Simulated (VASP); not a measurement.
# BN (F-43m) in VASP: a series of runs

BN is run at these levels: PBE; tasks: single point.

Program: VASP 6.6.1. These are calculated values, not measurements. Logs are shortened: lines on timing, memory, paths and dates and some standing lists are left out, and cuts for length are marked.

## Step 1: The cell of the first run

Symmetry: F-43m, No. 216, cubic system. The conventional cell has a = 3.625 Å, b = 3.625 Å, c = 3.625 Å, α = 90.00°, β = 90.00°, γ = 90.00°. Within 2.1 Å of B (site symmetry -43m) lie 4 N at 1.57 Å. Within 2.1 Å of N (site symmetry -43m) lie 4 B at 1.57 Å.

## Step 2: Single point, PBE

Contents of INCAR:

```
PREC = Accurate
ENCUT = 600
EDIFF = 1E-6
ISMEAR = -1
SIGMA = 0.02
LREAL = F
LASPH = T
NELM = 120
ALGO = Normal
ISIF = 2
LWAVE = F
LCHARG = T
GGA = PE
LELF = T
LVHAR = T
NBANDS = 11
GGA_COMPAT = F
```

Contents of KPOINTS:

```
regular mesh
0
Gamma
  19 19 19
```

Contents of POSCAR:

```
BN
1.0
    0.0000000000      1.8123891423      1.8123891423
    1.8123891423      0.0000000000      1.8123891423
    1.8123891423      1.8123891423      0.0000000000
B N
1 1
Direct
    0.0000000000      0.0000000000      0.0000000000
    0.2500000000      0.2500000000      0.2500000000
```

Potentials or basis: VASP PAW PBE potentials, release 64 (B, N).

Launch:

```sh
$ cat potpaw_PBE.64/B/POTCAR potpaw_PBE.64/N/POTCAR > POTCAR
$ mpirun -np 1 vasp_std > vasp.out
```

OUTCAR:

```text
PREC = Accurate
   ENCUT = 600
   EDIFF = 1E-6
   ISMEAR = -1
   LREAL = F
   LASPH = T
   NELM = 120
   ISIF = 2
   GGA = PE

 ion  position               nearest neighbor table
   1  0.000  0.000  0.000-   2 1.57   2 1.57   2 1.57   2 1.57
   2  0.250  0.250  0.250-   1 1.57   1 1.57   1 1.57   1 1.57

  LATTYP: Found a face centered cubic cell.
 ALAT       =     3.6247782846

  Lattice vectors:

 A1 = (   0.0000000000,   1.8123891423,   1.8123891423)
 A2 = (   1.8123891423,   0.0000000000,   1.8123891423)
 A3 = (   1.8123891423,   1.8123891423,   0.0000000000)

Analysis of symmetry for initial positions (statically):
=====================================================================
 Subroutine PRICEL returns:
 Original cell was already a primitive cell.

 Routine SETGRP: Setting up the symmetry group for a
 face centered cubic supercell.

 Subroutine GETGRP returns: Found 24 space group operations
 (whereof 24 operations were pure point group operations)
 out of a pool of 48 trial point group operations.

The static configuration has the point symmetry T_d .

Analysis of symmetry for dynamics (positions and initial velocities):
=====================================================================
 Subroutine PRICEL returns:
 Original cell was already a primitive cell.

 Routine SETGRP: Setting up the symmetry group for a
 face centered cubic supercell.

 Subroutine GETGRP returns: Found 24 space group operations
 (whereof 24 operations were pure point group operations)
 out of a pool of 48 trial point group operations.

The dynamic configuration has the point symmetry T_d .

 Subroutine INISYM returns: Found 24 space group operations
 (whereof 24 operations are pure point group operations),
 and found     1 'primitive' translations

----------------------------------------------------------------------------------------

                                     Primitive cell

  volume of cell :      11.9065

  direct lattice vectors                    reciprocal lattice vectors
     0.000000000  1.812389142  1.812389142    -0.275878943  0.275878943  0.275878943
     1.812389142  0.000000000  1.812389142     0.275878943 -0.275878943  0.275878943
     1.812389142  1.812389142  0.000000000     0.275878943  0.275878943 -0.275878943

  length of vectors
     2.563105305  2.563105305  2.563105305     0.477836345  0.477836345  0.477836345

  position of ions in fractional coordinates (direct lattice)
     0.000000000  0.000000000  0.000000000
     0.250000000  0.250000000  0.250000000

  ion indices of the primitive-cell ions
   primitive index   ion index
                 1           1
                 2           2

----------------------------------------------------------------------------------------

 KPOINTS: regular mesh

Automatic generation of k-mesh.
 Grid dimensions read from file:
 generate k-points for:   19   19   19

 Generating k-lattice:

  Cartesian coordinates                     Fractional coordinates (reciprocal lattice)
    -0.014519944  0.014519944  0.014519944     0.052631579  0.000000000  0.000000000
     0.014519944 -0.014519944  0.014519944     0.000000000  0.052631579  0.000000000
     0.014519944  0.014519944 -0.014519944     0.000000000  0.000000000  0.052631579

  Length of vectors
     0.025149281  0.025149281  0.025149281

  Shift w.r.t. Gamma in fractional coordinates (k-lattice)
     0.000000000  0.000000000  0.000000000

 Subroutine IBZKPT returns following result:
 ===========================================

 Found    220 irreducible k-points:

 Following reciprocal coordinates:
            Coordinates               Weight
  0.000000  0.000000  0.000000      1.000000
  0.052632  0.000000  0.000000      8.000000
  0.105263  0.000000  0.000000      8.000000
  0.157895  0.000000  0.000000      8.000000
  0.210526  0.000000  0.000000      8.000000
  0.263158  0.000000  0.000000      8.000000
[... 16 lines left out ...]
 -0.315789  0.052632  0.000000     24.000000
 -0.263158  0.052632  0.000000     24.000000
 [... further k-points ...]
   k-points           NKPTS =    220   k-points in BZ     NKDIM =    220   number of bands    NBANDS=     11
   number of dos      NEDOS =    301   number of ions     NIONS =      2
   total plane-waves  NPLWV =   8000
   dimension x,y,z NGX =    20 NGY =   20 NGZ =   20
   dimension x,y,z NGXF=    40 NGYF=   40 NGZF=   40
   ions per type =               1   1
   NGX,Y,Z   is equivalent  to a cutoff of  12.97, 12.97, 12.97 a.u.
   NGXF,Y,Z  is equivalent  to a cutoff of  25.94, 25.94, 25.94 a.u.
 SYSTEM =  unknown system
   PREC   = accura    normal or accurate (medium, high low for compatibility)
   ISTART =      0    job   : 0-new  1-cont  2-samecut
   ICHARG =      2    charge: 1-file 2-atom 10-const
   ISPIN  =      1    spin polarized calculation?
   LNONCOLLINEAR =      F non collinear calculations
   LSORBIT =      F    spin-orbit coupling
   LASPH  =      T    aspherical Exc in radial PAW
   ENCUT  =  600.0 eV  44.10 Ry    6.64 a.u.   5.12  5.12  5.12*2*pi/ulx,y,z
   NELM   =    120;   NELMIN=  2; NELMDL= -5     # of ELM steps
   EDIFF  = 0.1E-05   stopping-criterion for ELM
   LREAL  =      F    real-space projection
   EDIFFG = 0.1E-04   stopping-criterion for IOM
   NSW    =      0    number of steps for IOM
   IBRION =     -1    ionic relax: 0-MD 1-quasi-New 2-CG
   NFREE  =      0    steps in history (QN), initial steepest desc. (CG)
   ISIF   =      2    stress and relaxation
   ISYM   =      2    0-nonsym 1-usesym 2-fastsym
   POTIM  = 0.5000    time-step for ionic-motion
   TEBEG  =    0.0;   TEEND  =   0.0 temperature during run
   PSTRESS=    0.0 pullay stress
   NELECT =       8.0000    total number of electrons
   NUPDOWN=      -1.0000    fix difference up-down
   EMIN   =  10.00;   EMAX   =-10.00  energy-range for DOS
   EFERMI =   0.00;   METHOD = LEGACY
   ISMEAR =    -1;   SIGMA  =   0.02  broadening in eV -4-tet -1-fermi 0-gaus
   EFERMI_NEDOS =   21; number of points for ismear=-14 and -15
   IALGO  =     38    algorithm
   IMIX   =      4    mixing-type and parameters
     AMIX     =   0.40;   BMIX     =  1.00
     AMIX_MAG =   1.60;   BMIX_MAG =  1.00
  volume/ion in A,a.u.               =       5.95        40.17
  Fermi-wavevector in a.u.,A,eV,Ry     =   1.433871  2.709623 27.973383  2.055986
  Thomas-Fermi vector in A             =   2.553342
   LORBIT       =      0    0 simple, 1 ext, 2 COOP (PROOUT), +10 PAW based schemes
   GGA     = PE    functional components
   LHFCALC =     F    Hartree Fock is set to
   AEXX    =    0.0000 exact exchange contribution
   IVDW    =     0    specifies the selected vdW correction
   LEPSILON=     F    determine dielectric tensor
   LRPA    =     F    only Hartree local field effects (RPA)
 non-spin polarized calculation
  energy-cutoff  :      600.00
  volume of cell :       11.91
 maximum number of plane-waves:       411
   NGX = 11   NGY = 11   NGZ = 11

 number of electron       7.9999999 magnetization

 Free energy of the ion-electron system (eV)
  ---------------------------------------------------
  ext. energy  EPLUGINS =         0.00000000
  ---------------------------------------------------
  free energy    TOTEN  =       -17.45462078 eV

  energy without entropy =      -17.45462078  energy(sigma->0) =      -17.45462078

 E-fermi :   7.7581     XC(G=0): -12.7822

 val. band max:        7.3030471513   @ k =   0.0000   0.0000   0.0000
 cond. band min:      11.7884988418   @ k =   0.4737   0.4737   0.0000
 fundamental gap:      4.4854516905
 Fermi energy:         7.7581025774

 k-point     1 :       0.0000    0.0000    0.0000
  band No.  band energies     occupation
      1     -12.8359      2.00000
      2       7.3030      2.00000
      3       7.3030      2.00000
      4       7.3030      2.00000
      5      16.0842      0.00000
      6      16.0842      0.00000
      7      16.0842      0.00000
      8      17.5215      0.00000
      9      31.9034      0.00000
     10      34.9709      0.00000
     11      34.9709      0.00000

 k-point     2 :       0.0526    0.0000    0.0000
  band No.  band energies     occupation
      1     -12.7688      2.00000
      2       6.9220      2.00000
      3       7.2292      2.00000
      4       7.2292      2.00000
      5      16.1779      0.00000
      6      16.1968      0.00000
      7      16.1968      0.00000
      8      17.7542      0.00000
      9      31.8304      0.00000
     10      33.5853      0.00000
     11      33.5853      0.00000

 k-point     3 :       0.1053    0.0000    0.0000
  band No.  band energies     occupation
      1     -12.5684      2.00000
      2       5.9196      2.00000
      3       7.0266      2.00000
      4       7.0266      2.00000
      5      16.3607      0.00000
      6      16.5021      0.00000
      7      16.5021      0.00000
      8      18.4025      0.00000
      9      31.6052      0.00000
     10      32.2718      0.00000
     11      32.2718      0.00000

 k-point     4 :       0.1579    0.0000    0.0000
  band No.  band energies     occupation
      1     -12.2380      2.00000
      2       4.5551      2.00000
      3       6.7404      2.00000
      4       6.7404      2.00000
      5      16.5470      0.00000
      6      16.9157      0.00000
      7      16.9157      0.00000
      8      19.2760      0.00000
      9      31.2561      0.00000
     10      31.3429      0.00000
     11      31.3429      0.00000
[... 239 lines left out ...]
 k-point    22 :      -0.3684    0.0526    0.0000
  band No.  band energies     occupation
      1      -9.5611      2.00000
      2      -1.7739      2.00000
      3       5.1416      2.00000
      4       5.6427      2.00000
      5      17.4188      0.00000
      6      17.9566      0.00000
      7      18.0280      0.00000
      8      22.1574      0.00000
      9      30.2087      0.00000
     10      31.6210      0.00000
     11      33.6661      0.00000

 k-point    23 :      -0.3158    0.0526    0.0000
  band No.  band energies     occupation
      1     -10.2690      2.00000
      2      -0.4772      2.00000
      3       5.2765      2.00000
      4       5.9067      2.00000
      5      17.2934      0.00000
      6      17.8137      0.00000
      7      18.0783      0.00000
      8      21.7082      0.00000
      9      30.0970      0.00000
     10      30.5974      0.00000
     11      33.1061      0.00000

 k-point    24 :      -0.2632    0.0526    0.0000
  band No.  band energies     occupation
      1     -10.9495      2.00000
      2       0.9830      2.00000
      3       5.4889      2.00000
      4       6.2137      2.00000
      5      17.1243      0.00000
      6      17.5817      0.00000
      7      18.0186      0.00000
      8      21.1268      0.00000
      9      29.9468      0.00000
     10      30.0161      0.00000
     11      32.7579      0.00000

 [... further k-points ...]

------------------------ aborting loop because EDIFF is reached ----------------------------------------

  FORCE on cell =-STRESS in cart. coord.  units (eV):
  Direction    XX          YY          ZZ          XY          YZ          ZX
  --------------------------------------------------------------------------------------
  -------------------------------------------------------------------------------------
  Total       -0.0043737     -0.0043737     -0.0043737      0.0000000      0.0000000      0.0000000
  in kB       -0.5885442     -0.5885442     -0.5885442      0.0000000      0.0000000      0.0000000
  external PRESSURE =      -0.5885442 kB  Pullay stress =       0.0000000 kB

 VOLUME and BASIS-vectors are now :
 -----------------------------------------------------------------------------
  energy-cutoff  :      600.00
  volume of cell :       11.91
      direct lattice vectors                 reciprocal lattice vectors
     0.000000000  1.812389142  1.812389142    -0.275878943  0.275878943  0.275878943
     1.812389142  0.000000000  1.812389142     0.275878943 -0.275878943  0.275878943
     1.812389142  1.812389142  0.000000000     0.275878943  0.275878943 -0.275878943

 POSITION                                       TOTAL-FORCE (eV/Angst)
 -----------------------------------------------------------------------------------
      0.00000      0.00000      0.00000         0.000000      0.000000     -0.000000
      0.90619      0.90619      0.90619        -0.000000     -0.000000      0.000000
 -----------------------------------------------------------------------------------
    total drift:                                0.000000      0.000000      0.000000

  FREE ENERGIE OF THE ION-ELECTRON SYSTEM (eV)
  ---------------------------------------------------
  free  energy   TOTEN  =       -17.4546207769 eV

  energy  without entropy=      -17.4546207769  energy(sigma->0) =      -17.45462078
```

It took 23 s on 1 thread of Intel Xeon 8481C, shared host; peak memory 0.15 GiB.

Results:

```yaml
Free_energy: -17.4546 eV
Pressure: -0.1 GPa
Band_gap_on_the_k_mesh: 4.49 eV (least direct gap 8.78 eV)
```

Caveat: an odd mesh through Γ misses points on the zone boundary, where band edges can lie.

## Step 3: Single point, PBE

Contents of INCAR:

```
SYSTEM = BN
PREC     = Accurate       ! precision mode
ENCUT    = 600            ! plane-wave cutoff, eV
EDIFF    = 1E-6           ! SCF threshold, eV
ISMEAR   = -1             ! smearing method
SIGMA    = 0.02           ! smearing width, eV
LREAL    = .FALSE.        ! projectors in reciprocal space
LASPH    = .TRUE.         ! aspherical terms in the spheres
NELM     = 120            ! most SCF steps
ALGO     = Normal         ! electronic algorithm
ISIF     = 2              ! what is computed and relaxed
LWAVE    = .FALSE.        ! write WAVECAR
LCHARG   = .FALSE.        ! write CHGCAR
GGA      = PE             ! functional
NBANDS   = 11             ! bands
GGA_COMPAT= .FALSE.
```

Contents of KPOINTS:

```
regular mesh
0
G
  19 19 19
  0 0 0
```

POSCAR is that of step 2.

Potentials or basis: VASP PAW PBE potentials, release 64 (B, N).

Launch:

```sh
$ cat potpaw_PBE.64/B/POTCAR potpaw_PBE.64/N/POTCAR > POTCAR
$ mpirun -np 1 vasp_std > vasp.out
```

OUTCAR:

```text
SYSTEM = BN
   PREC = Accurate
   ENCUT = 600
   EDIFF = 1E-6
   ISMEAR = -1
   LREAL = .FALSE.
   LASPH = .TRUE.
   NELM = 120
   ISIF = 2
   GGA = PE

 ion  position               nearest neighbor table
   1  0.000  0.000  0.000-   2 1.57   2 1.57   2 1.57   2 1.57
   2  0.250  0.250  0.250-   1 1.57   1 1.57   1 1.57   1 1.57

  LATTYP: Found a face centered cubic cell.
 ALAT       =     3.6247782846

  Lattice vectors:

[... 521 lines left out ...]

------------------------ aborting loop because EDIFF is reached ----------------------------------------

  FORCE on cell =-STRESS in cart. coord.  units (eV):
  Direction    XX          YY          ZZ          XY          YZ          ZX
  --------------------------------------------------------------------------------------
  -------------------------------------------------------------------------------------
  Total       -0.0043737     -0.0043737     -0.0043737      0.0000000      0.0000000      0.0000000
  in kB       -0.5885442     -0.5885442     -0.5885442      0.0000000      0.0000000      0.0000000
  external PRESSURE =      -0.5885442 kB  Pullay stress =       0.0000000 kB

 VOLUME and BASIS-vectors are now :
 -----------------------------------------------------------------------------
  energy-cutoff  :      600.00
  volume of cell :       11.91
      direct lattice vectors                 reciprocal lattice vectors
     0.000000000  1.812389142  1.812389142    -0.275878943  0.275878943  0.275878943
     1.812389142  0.000000000  1.812389142     0.275878943 -0.275878943  0.275878943
     1.812389142  1.812389142  0.000000000     0.275878943  0.275878943 -0.275878943

 POSITION                                       TOTAL-FORCE (eV/Angst)
 -----------------------------------------------------------------------------------
      0.00000      0.00000      0.00000         0.000000      0.000000     -0.000000
      0.90619      0.90619      0.90619        -0.000000     -0.000000      0.000000
 -----------------------------------------------------------------------------------
    total drift:                                0.000000      0.000000      0.000000

  FREE ENERGIE OF THE ION-ELECTRON SYSTEM (eV)
  ---------------------------------------------------
  free  energy   TOTEN  =       -17.4546207769 eV

  energy  without entropy=      -17.4546207769  energy(sigma->0) =      -17.45462078
```

OSZICAR:

```text
N       E                     dE             d eps       ncg     rms          rms(c)
DAV:   1     0.150008380546E+02    0.15001E+02   -0.53391E+03  4899   0.807E+02
DAV:   2    -0.177486670226E+02   -0.32750E+02   -0.31806E+02  5734   0.189E+02
DAV:   3    -0.184070099713E+02   -0.65834E+00   -0.65726E+00  5818   0.223E+01
DAV:   4    -0.184078674834E+02   -0.85751E-03   -0.85749E-03  5191   0.902E-01
DAV:   5    -0.184078683027E+02   -0.81925E-06   -0.81920E-06  5662   0.278E-02    0.664E+00
DAV:   6    -0.175376458791E+02    0.87022E+00   -0.29560E+00  5490   0.104E+01    0.321E+00
DAV:   7    -0.174683912705E+02    0.69255E-01   -0.99004E-02  5491   0.264E+00    0.190E+00
DAV:   8    -0.174543473984E+02    0.14044E-01   -0.35541E-02  5349   0.138E+00    0.188E-01
DAV:   9    -0.174545261388E+02   -0.17874E-03   -0.94752E-04  5131   0.263E-01    0.828E-02
DAV:  10    -0.174546154693E+02   -0.89331E-04   -0.12509E-04  5326   0.102E-01    0.153E-02
DAV:  11    -0.174546207000E+02   -0.52307E-05   -0.88436E-06  5596   0.250E-02    0.103E-02
DAV:  12    -0.174546207769E+02   -0.76921E-07   -0.14618E-06  3104   0.897E-03
   1 F= -.17454621E+02 E0= -.17454621E+02  d E =-.720416E-13
```

Wall time 17 s (1 thread of Intel Xeon 8481C, shared host); peak memory 0.15 GiB.

What came out:

| Quantity | Value |
| --- | --- |
| Free energy | -17.4546 eV |
| Pressure | -0.1 GPa |
| Band gap on the k mesh | 4.49 eV (least direct gap 8.78 eV) |

Caveat: an odd mesh through Γ misses points on the zone boundary, where band edges can lie.
